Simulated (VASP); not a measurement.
Write the native input for VASP 6.6.1 that does the following.

```yaml
Task: single point
Functional: PBE
Dispersion: D3(BJ)
Potentials_or_basis: VASP PAW PBE potentials, release 64 (Sb, Bi_d)
Cutoff: 400 eV
k_mesh: 9 × 9 × 1
Occupations: gaussian, width 0.02 eV
Spin: no spin polarisation
Dipole_correction: yes
Further_INCAR_settings: ALGO = Normal; EDIFF = 1e-06; NBANDS = 17; NELMDL = -8
```

The structure of BiSb lies in POSCAR:

```
BiSb
1.0
    4.0280000000      0.0000000000      0.0000000000
   -2.0140000000      3.4883503264      0.0000000000
    0.0000000000      0.0000000000     28.0000000000
Sb Bi
1 1
Direct
    0.3333333333      0.6666666667      0.5454821429
    0.6666666667      0.3333333333      0.4545178571
```

These files were run (other wordings do the same):

INCAR

```
SYSTEM = BiSb
PREC = Accurate
ENCUT = 400
EDIFF = 1E-6
ISMEAR = 0
SIGMA = 0.02
LREAL = .False.
LASPH = .True.
NELM = 120
ALGO = Normal
ISIF = 2
LWAVE = .False.
LCHARG = .False.
LDIPOL = .True.
IDIPOL = 3
DIPOL = 0.5 0.5 0.500
GGA = PE
IVDW = 12
NBANDS = 17
GGA_COMPAT = .False.
NELMDL = -8
```

KPOINTS

```
Automatic mesh
0
Gamma
  9 9 1
  0 0 0
```

Potentials or basis: VASP PAW PBE potentials, release 64 (Sb, Bi_d).

Launch:

```console
$ cat potpaw_PBE.64/Sb/POTCAR potpaw_PBE.64/Bi_d/POTCAR > POTCAR
$ mpirun -np 1 vasp_std > vasp.out
```

It gave:

- Largest force: 1.549 eV/Å
- Band gap on the k mesh: zero (bands 10 and 11 overlap by 1.88 eV)
- Dispersion energy per atom: -0.241 eV

Caveat: spin-orbit coupling is left out, which moves the levels of the heavy elements.

Run time: 110 s on 1 thread of Intel Xeon 8481C (shared host), peak memory 0.42 GiB.
